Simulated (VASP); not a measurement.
# CdSe in VASP: a series of runs

Runs on CdSe. Level: r2SCAN+rVV10. Tasks: single point.

All numbers are computed with VASP 6.6.1; they aren't measurements. Logs are shortened: lines on timing, memory, paths and dates and some standing lists are left out, and cuts for length are marked.

**1. The cell of the first run**

The cell holds a repeated cell, 18 atoms: a = 4.314 Å, b = 4.314 Å, c = 31.705 Å, α = 90.00°, β = 90.00°, γ = 120.00°.

**2. Single point, r2SCAN+rVV10**

POSCAR

```
CdSe
1.0
    4.3144474833      0.0000000000      0.0000000000
   -2.1572237416      3.7364211238      0.0000000000
    0.0000000000      0.0000000000     31.7045854831
Cd Se
9 9
Direct
    0.0000000000      0.0000000000     -0.0000000175
    0.3333333333      0.6666666667      0.1111110936
    0.6666666667      0.3333333333      0.2222222047
    0.0000000000      0.0000000000      0.3333333158
    0.3333333333      0.6666666667      0.4444444269
    0.6666666667      0.3333333333      0.5555555380
    0.0000000000      0.0000000000      0.6666666491
    0.3333333333      0.6666666667      0.7777777602
    0.6666666667      0.3333333333      0.8888888713
    0.0000000000      0.0000000000      0.0833333114
    0.3333333333      0.6666666667      0.1944444225
    0.6666666667      0.3333333333      0.3055555337
    0.0000000000      0.0000000000      0.4166666448
    0.3333333333      0.6666666667      0.5277777559
    0.6666666667      0.3333333333      0.6388888670
    0.0000000000      0.0000000000      0.7499999781
    0.3333333333      0.6666666667      0.8611110892
    0.6666666667      0.3333333333      0.9722222003
```

INCAR.step1

```
PREC = Accurate
ENCUT = 440
ISMEAR = 0
SIGMA = 0.03
LREAL = False
LASPH = True
NELM = 120
NBANDS = 96
GGA = PE
ALGO = Normal
EDIFF = 1E-5
LWAVE = True
LCHARG = False
GGA_COMPAT = False
```

INCAR.step2

```
PREC = Accurate
ENCUT = 440
EDIFF = 1E-6
ISMEAR = 0
SIGMA = 0.03
LREAL = False
LASPH = True
NELM = 120
ALGO = Normal
ISIF = 2
LWAVE = False
LCHARG = False
METAGGA = R2SCAN
LMIXTAU = True
LUSE_VDW = True
IVDW_NL = 2
BPARAM = 11.95
CPARAM = 0.0093
NBANDS = 96
ISTART = 1
GGA_COMPAT = False
```

KPOINTS

```
Automatic mesh
0
Gamma
  6 6 1
```

Potentials or basis: VASP PAW PBE potentials, release 64 (Cd, Se).

Command:

```bash
$ cat potpaw_PBE.64/Cd/POTCAR potpaw_PBE.64/Se/POTCAR > POTCAR
$ cp INCAR.step1 INCAR
$ mpirun -np 1 vasp_std > vasp.out
$ cp INCAR.step2 INCAR
$ mpirun -np 1 vasp_std > vasp.out
```

OUTCAR:

```text
PREC = Accurate
   ENCUT = 440
   EDIFF = 1E-6
   ISMEAR = 0
   LREAL = False
   LASPH = True
   NELM = 120
   ISIF = 2
   METAGGA = R2SCAN
   IVDW_NL = 2
   BPARAM = 11.95
   ISTART = 1

 ion  position               nearest neighbor table
   1  0.000  0.000  1.000-  10 2.64  18 2.64  18 2.64  18 2.64
   2  0.333  0.667  0.111-  11 2.64  10 2.64  10 2.64  10 2.64
   3  0.667  0.333  0.222-  12 2.64  11 2.64  11 2.64  11 2.64
   4  0.000  0.000  0.333-  13 2.64  12 2.64  12 2.64  12 2.64
   5  0.333  0.667  0.444-  14 2.64  13 2.64  13 2.64  13 2.64
   6  0.667  0.333  0.556-  15 2.64  14 2.64  14 2.64  14 2.64
[... 10 lines left out ...]
  17  0.333  0.667  0.861-   8 2.64   9 2.64   9 2.64   9 2.64
  18  0.667  0.333  0.972-   9 2.64   1 2.64   1 2.64   1 2.64

  LATTYP: Found a hexagonal cell.
 ALAT       =     4.3144474833
 C/A-ratio  =     7.3484694404

  Lattice vectors:

 A1 = (   4.3144474833,   0.0000000000,   0.0000000000)
 A2 = (  -2.1572237416,   3.7364211238,   0.0000000000)
 A3 = (   0.0000000000,   0.0000000000,  31.7045854831)

Analysis of symmetry for initial positions (statically):
=====================================================================
 Subroutine PRICEL returns following result:

  LATTYP: Found a face centered cubic cell.
 ALAT       =     6.1015502618

  Lattice vectors:

 A1 = (   2.1572237414,  -1.2454737078,   3.5227317200)
 A2 = (  -0.0000000002,   2.4909474160,   3.5227317200)
 A3 = (  -2.1572237412,  -1.2454737082,   3.5227317200)

   9 primitive cells build up your supercell.

 Routine SETGRP: Setting up the symmetry group for a
 hexagonal supercell.

 Subroutine GETGRP returns: Found  6 space group operations
 (whereof  6 operations were pure point group operations)
 out of a pool of 24 trial point group operations.

The static configuration has the point symmetry C_3v.

Analysis of symmetry for dynamics (positions and initial velocities):
=====================================================================
 Subroutine PRICEL returns following result:

  LATTYP: Found a face centered cubic cell.
 ALAT       =     6.1015502618

  Lattice vectors:

 A1 = (   2.1572237414,  -1.2454737078,   3.5227317200)
 A2 = (  -0.0000000002,   2.4909474160,   3.5227317200)
 A3 = (  -2.1572237412,  -1.2454737082,   3.5227317200)

   9 primitive cells build up your supercell.

 Routine SETGRP: Setting up the symmetry group for a
 hexagonal supercell.

 Subroutine GETGRP returns: Found  6 space group operations
 (whereof  6 operations were pure point group operations)
 out of a pool of 24 trial point group operations.

The dynamic configuration has the point symmetry C_3v.

 Subroutine INISYM returns: Found  6 space group operations
 (whereof  6 operations are pure point group operations),
 and found     9 'primitive' translations

----------------------------------------------------------------------------------------

                                     Primitive cell

  volume of cell :      56.7885

  direct lattice vectors                    reciprocal lattice vectors
     2.157223741 -1.245473708  3.522731720     0.231779389 -0.133817892  0.094623536
    -0.000000000  2.490947416  3.522731720    -0.000000000  0.267635785  0.094623536
    -2.157223741 -1.245473708  3.522731720    -0.231779389 -0.133817892  0.094623536

  length of vectors
     4.314447566  4.314447566  4.314447566     0.283870617  0.283870617  0.283870617

  position of ions in fractional coordinates (direct lattice)
     0.999999948  0.999999948  0.999999948
     0.249999934  0.249999934  0.249999934

  ion indices of the primitive-cell ions
   primitive index   ion index
                 1           1
                 2          10

----------------------------------------------------------------------------------------

 KPOINTS: Automatic mesh

Automatic generation of k-mesh.
 Grid dimensions read from file:
 generate k-points for:    6    6    1

 Generating k-lattice:

  Cartesian coordinates                     Fractional coordinates (reciprocal lattice)
     0.038629898  0.022302982  0.000000000     0.166666667  0.000000000  0.000000000
     0.000000000  0.044605964  0.000000000     0.000000000  0.166666667  0.000000000
     0.000000000  0.000000000  0.031541179     0.000000000  0.000000000  1.000000000

  Length of vectors
     0.044605964  0.044605964  0.031541179

  Shift w.r.t. Gamma in fractional coordinates (k-lattice)
     0.000000000  0.000000000  0.000000000

 Subroutine IBZKPT returns following result:
 ===========================================

 Found      7 irreducible k-points:

 Following reciprocal coordinates:
            Coordinates               Weight
  0.000000  0.000000  0.000000      1.000000
  0.166667 -0.000000  0.000000      6.000000
  0.333333 -0.000000  0.000000      6.000000
  0.500000 -0.000000  0.000000      3.000000
  0.166667  0.166667  0.000000      6.000000
  0.333333  0.166667  0.000000     12.000000
  0.333333  0.333333  0.000000      2.000000
   k-points           NKPTS =      7   k-points in BZ     NKDIM =      7   number of bands    NBANDS=     96
   number of dos      NEDOS =    301   number of ions     NIONS =     18
   total plane-waves  NPLWV = 201600
   dimension x,y,z NGX =    30 NGY =   30 NGZ =  224
   dimension x,y,z NGXF=    60 NGYF=   60 NGZF=  448
   ions per type =               9   9
   NGX,Y,Z   is equivalent  to a cutoff of  11.56, 11.56, 11.75 a.u.
   NGXF,Y,Z  is equivalent  to a cutoff of  23.12, 23.12, 23.49 a.u.
 SYSTEM =  unknown system
   PREC   = accura    normal or accurate (medium, high low for compatibility)
   ISTART =      1    job   : 0-new  1-cont  2-samecut
   ICHARG =      0    charge: 1-file 2-atom 10-const
   ISPIN  =      1    spin polarized calculation?
   LNONCOLLINEAR =      F non collinear calculations
   LSORBIT =      F    spin-orbit coupling
   LASPH  =      T    aspherical Exc in radial PAW
   ENCUT  =  440.0 eV  32.34 Ry    5.69 a.u.   7.38  7.38 54.23*2*pi/ulx,y,z
   NELM   =    120;   NELMIN=  2; NELMDL=  0     # of ELM steps
   EDIFF  = 0.1E-05   stopping-criterion for ELM
   LREAL  =      F    real-space projection
   EDIFFG = 0.1E-04   stopping-criterion for IOM
   NSW    =      0    number of steps for IOM
   IBRION =     -1    ionic relax: 0-MD 1-quasi-New 2-CG
   NFREE  =      0    steps in history (QN), initial steepest desc. (CG)
   ISIF   =      2    stress and relaxation
   ISYM   =      2    0-nonsym 1-usesym 2-fastsym
   POTIM  = 0.5000    time-step for ionic-motion
   TEBEG  =    0.0;   TEEND  =   0.0 temperature during run
   PSTRESS=    0.0 pullay stress
   NELECT =     162.0000    total number of electrons
   NUPDOWN=      -1.0000    fix difference up-down
   EMIN   =  10.00;   EMAX   =-10.00  energy-range for DOS
   EFERMI =   0.00;   METHOD = LEGACY
   ISMEAR =     0;   SIGMA  =   0.03  broadening in eV -4-tet -1-fermi 0-gaus
   EFERMI_NEDOS =   21; number of points for ismear=-14 and -15
   IALGO  =     38    algorithm
   IMIX   =      4    mixing-type and parameters
     AMIX     =   0.40;   BMIX     =  1.00
     AMIX_MAG =   1.60;   BMIX_MAG =  1.00
  volume/ion in A,a.u.               =      28.39       191.61
  Fermi-wavevector in a.u.,A,eV,Ry     =   1.116209  2.109329 16.951802  1.245922
  Thomas-Fermi vector in A             =   2.252821
   LORBIT       =      0    0 simple, 1 ext, 2 COOP (PROOUT), +10 PAW based schemes
   METAGGA = R2SCAN    functional components
   LHFCALC =     F    Hartree Fock is set to
   AEXX    =    0.0000 exact exchange contribution
   IVDW_NL    =     2    kernel type
   BPARAM     =11.9500
   IVDW    =     0    specifies the selected vdW correction
   LEPSILON=     F    determine dielectric tensor
   LRPA    =     F    only Hartree local field effects (RPA)
 non-spin polarized calculation
 Gauss-broadening in eV      SIGMA  =   0.03
  energy-cutoff  :      440.00
  volume of cell :      511.10
 maximum number of plane-waves:     10771
 NGX is ok and might be reduce to    30
   NGX = 15   NGY = 15   NGZ =109

 number of electron     162.0000063 magnetization

 Free energy of the ion-electron system (eV)
  ---------------------------------------------------
  ext. energy  EPLUGINS =         0.00000000
  ---------------------------------------------------
  free energy    TOTEN  =      -317.87080326 eV

  energy without entropy =     -317.87080326  energy(sigma->0) =     -317.87080326

 E-fermi :   0.7201     XC(G=0):  -9.4589

 val. band max:        0.5563631700   @ k =   0.0000   0.0000   0.0000
 cond. band min:       1.5672844772   @ k =   0.0000   0.0000   0.0000
 fundamental gap:      1.0109213072
 Fermi energy:         0.7201058829

 k-point     1 :       0.0000    0.0000    0.0000
  band No.  band energies     occupation
      1     -12.4166      2.00000
      2     -12.3734      2.00000
      3     -12.3733      2.00000
      4     -12.2627      2.00000
      5     -12.2627      2.00000
      6     -12.1355      2.00000
[... 85 lines left out ...]
     92       6.7698      0.00000
     93       6.7788      0.00000

 k-point     2 :       0.1667   -0.0000    0.0000
  band No.  band energies     occupation
      1     -12.3330      2.00000
      2     -12.2961      2.00000
      3     -12.2932      2.00000
      4     -12.1994      2.00000
      5     -12.1948      2.00000
      6     -12.0877      2.00000
[... 85 lines left out ...]
     92       5.8550      0.00000
     93       6.1581      0.00000

 k-point     3 :       0.3333   -0.0000    0.0000
  band No.  band energies     occupation
      1     -12.1494      2.00000
      2     -12.1355      2.00000
      3     -12.1139      2.00000
      4     -12.0792      2.00000
      5     -12.0452      2.00000
      6     -12.0072      2.00000
[... 85 lines left out ...]
     92       5.0258      0.00000
     93       5.2923      0.00000

 k-point     4 :       0.5000   -0.0000    0.0000
  band No.  band energies     occupation
      1     -12.0370      2.00000
      2     -12.0370      2.00000
      3     -12.0119      2.00000
      4     -12.0119      2.00000
      5     -11.9724      2.00000
      6     -11.9724      2.00000
[... 85 lines left out ...]
     92       4.9803      0.00000
     93       4.9803      0.00000

 k-point     5 :       0.1667    0.1667    0.0000
  band No.  band energies     occupation
      1     -12.1994      2.00000
      2     -12.1704      2.00000
      3     -12.1703      2.00000
      4     -12.0969      2.00000
      5     -12.0969      2.00000
      6     -12.0138      2.00000
[... 85 lines left out ...]
     92       5.7240      0.00000
     93       5.7528      0.00000

 k-point     6 :       0.3333    0.1667    0.0000
  band No.  band energies     occupation
      1     -12.0399      2.00000
      2     -12.0389      2.00000
      3     -12.0138      2.00000
      4     -12.0119      2.00000
      5     -11.9727      2.00000
      6     -11.9718      2.00000
[... 85 lines left out ...]
     92       5.5596      0.00000
     93       5.6005      0.00000

 k-point     7 :       0.3333    0.3333    0.0000
  band No.  band energies     occupation
      1     -11.9526      2.00000
      2     -11.9526      2.00000
      3     -11.9526      2.00000
      4     -11.9526      2.00000
      5     -11.9525      2.00000
      6     -11.9525      2.00000
[... 85 lines left out ...]
     92       6.2929      0.00000
     93       6.2929      0.00000
 [bands above 93 left out]

------------------------ aborting loop because EDIFF is reached ----------------------------------------

  FORCE on cell =-STRESS in cart. coord.  units (eV):
  Direction    XX          YY          ZZ          XY          YZ          ZX
  --------------------------------------------------------------------------------------
  -------------------------------------------------------------------------------------
  Total        0.7024742      0.7024742      0.6206603      0.0000000      0.0000000      0.0000000
  in kB        2.2021043      2.2021043      1.9456353      0.0000000      0.0000000      0.0000000
  external PRESSURE =       2.1166147 kB  Pullay stress =       0.0000000 kB

 VOLUME and BASIS-vectors are now :
 -----------------------------------------------------------------------------
  energy-cutoff  :      440.00
  volume of cell :      511.10
      direct lattice vectors                 reciprocal lattice vectors
     4.314447483  0.000000000  0.000000000     0.231779389  0.133817892  0.000000000
    -2.157223742  3.736421124  0.000000000     0.000000000  0.267635785  0.000000000
     0.000000000  0.000000000 31.704585483     0.000000000  0.000000000  0.031541179

 POSITION                                       TOTAL-FORCE (eV/Angst)
 -----------------------------------------------------------------------------------
      0.00000      0.00000     31.70458        -0.000000     -0.000000      0.001112
     -0.00000      2.49095      3.52273        -0.000000      0.000000      0.001112
      2.15722      1.24547      7.04546        -0.000000      0.000000      0.001112
      0.00000      0.00000     10.56819        -0.000000      0.000000      0.001112
     -0.00000      2.49095     14.09093        -0.000000      0.000000      0.001112
      2.15722      1.24547     17.61366        -0.000000     -0.000000      0.001112
[... 10 lines left out ...]
     -0.00000      2.49095     27.30117         0.000000     -0.000000     -0.001112
      2.15722      1.24547     30.82390         0.000000     -0.000000     -0.001112
 -----------------------------------------------------------------------------------
    total drift:                               -0.000001      0.000001     -0.000008

  FREE ENERGIE OF THE ION-ELECTRON SYSTEM (eV)
  ---------------------------------------------------
  free  energy   TOTEN  =      -317.8708032597 eV

  energy  without entropy=     -317.8708032597  energy(sigma->0) =     -317.87080326
```

Wall time 17 min (1 thread of Intel Xeon 6975P-C (Granite Rapids), shared host); peak memory 1.3 GiB.

Results:

```yaml
Free_energy: -317.8708 eV
Pressure: 0.2 GPa
Band_gap_on_the_k_mesh: 1.01 eV
```

Caveat: the PAW data sets were made with another functional, which shifts forces and pressure a little.

**3. Single point, r2SCAN+rVV10**

POSCAR

```
CdSe
1.0
    4.3144474763      0.0000000000      0.0000000000
   -2.1572237381      3.7364211299      0.0000000000
    0.0000000000      0.0000000000     31.7045854831
Cd Se
9 9
Direct
    0.0000000000      0.0000000000      0.0000000000
    0.3333330000      0.6666670000      0.1111111181
    0.6666670000      0.3333330000      0.2222222047
    0.0000000000      0.0000000000      0.3333333228
    0.3333330000      0.6666670000      0.4444444409
    0.6666670000      0.3333330000      0.5555555275
    0.0000000000      0.0000000000      0.6666666456
    0.3333330000      0.6666670000      0.7777777322
    0.6666670000      0.3333330000      0.8888888503
    0.0000000000      0.0000000000      0.0833333149
    0.3333330000      0.6666670000      0.1944444331
    0.6666670000      0.3333330000      0.3055555512
    0.0000000000      0.0000000000      0.4166666377
    0.3333330000      0.6666670000      0.5277777559
    0.6666670000      0.3333330000      0.6388888740
    0.0000000000      0.0000000000      0.7499999606
    0.3333330000      0.6666670000      0.8611110787
    0.6666670000      0.3333330000      0.9722221968
```

INCAR.step1

```
PREC = Accurate ; ENCUT = 440
ISMEAR = 0 ; SIGMA = 0.03
LREAL = F ; LASPH = T
NELM = 120 ; NBANDS = 96
GGA = PE ; ALGO = Normal
EDIFF = 1E-5 ; LWAVE = T
LCHARG = F ; GGA_COMPAT = F
```

INCAR.step2

```
PREC = Accurate ; ENCUT = 440
EDIFF = 1E-6 ; ISMEAR = 0
SIGMA = 0.03 ; LREAL = F
LASPH = T ; NELM = 120
ALGO = Normal ; ISIF = 2
LWAVE = F ; LCHARG = F
METAGGA = R2SCAN ; LMIXTAU = T
LUSE_VDW = T ; IVDW_NL = 2
BPARAM = 11.95 ; CPARAM = 0.0093
NBANDS = 96 ; ISTART = 1
GGA_COMPAT = F
```

KPOINTS is that of step 2.

Potentials or basis: VASP PAW PBE potentials, release 64 (Cd, Se).

Command:

```bash
$ cat potpaw_PBE.64/Cd/POTCAR potpaw_PBE.64/Se/POTCAR > POTCAR
$ cp INCAR.step1 INCAR
$ mpirun -np 1 vasp_std > vasp.out
$ cp INCAR.step2 INCAR
$ mpirun -np 1 vasp_std > vasp.out
```

Wall time 18 min (1 thread of Intel Xeon 6975P-C (Granite Rapids), shared host); peak memory 1.3 GiB.

Results (log left out):

```
Free energy            : -317.8708 eV
Pressure               : 0.2 GPa
Band gap on the k mesh : 1.01 eV
```

Levels at points of the mesh, in eV from the valence-band top:
```tsv
k point	band 78	band 79	band 80	band 81	band 82	band 83	band 84	band 85
(0.00, 0.00, 0.00)	-0.10	0.00	0.00	0.00	1.01	1.82	1.82	2.59
(0.50, 0.00, 0.00)	-0.87	-0.87	-0.79	-0.79	2.97	2.97	3.39	3.68
```

Caveat: the PAW data sets were made with another functional, which shifts forces and pressure a little.
